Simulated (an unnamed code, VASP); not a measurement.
SrAlO in VASP and in the unnamed code

```
CELL_PARAMETERS angstrom
3.60467 -0.00075 0.00076
-0.00187 7.17436 0.00504
0.00233 0.00712 10.32376
ATOMIC_POSITIONS crystal
Sr 0.50550 0.00024 0.66911
Sr 0.49486 0.50026 0.66916
Sr 0.99611 0.24981 0.33091
Sr 0.00385 0.74981 0.33072
Al 0.49990 0.00000 0.08006
Al 0.50001 0.49975 0.08011
Al 0.00005 0.25011 0.91983
Al 0.99989 0.75006 0.92003
O 0.50003 0.25003 0.99907
O 0.49985 0.74999 0.99945
O 0.00009 0.49993 0.00083
O 0.99985 0.00002 0.00071
```

Change from the starting cell: cell x2, atoms moved at random (sigma 0.1 Å) and cell strained at random (1.5 %), then relaxed without symmetry.

Alike in both runs: functional PBE; k mesh 6 × 4 × 2; occupations gaussian, width 0.2 eV; no spin polarisation.

The unnamed code relaxed the structure, and its values are those at the end. VASP's run is a single point on that final structure, the one shown.

```csv
,VASP,unnamed code
version,VASP 6.6.1,unnamed code
potentials or method,"VASP PAW PBE potentials, release 64 (Sr_sv, Al, O), cutoff 520 eV","scalar-relativistic, plane waves, PAW"
valence electrons in the cell,76,76
```

```csv
,VASP,unnamed code,unnamed code less VASP
gap on the k mesh at the Fermi level (eV),none,none,-
pressure (GPa),0.0,0.0,+0.01
```

A gap of «none» marks a metal or a gap that the smearing closes.

Cost of the runs:

- unnamed code: 5.5 min of wall time on 1 thread of an Intel Xeon at 2.7 GHz, started by `dft run input.yaml --threads 1 --pin off --max-ram 2560MiB --backend cpu --events-out ev --progress --plain --runs-dir out`.

Each time is that of a single run on a host shared with other jobs, which can slow it. The unnamed code's time covers its whole relaxation, of 7 steps. The unnamed code was a development build.
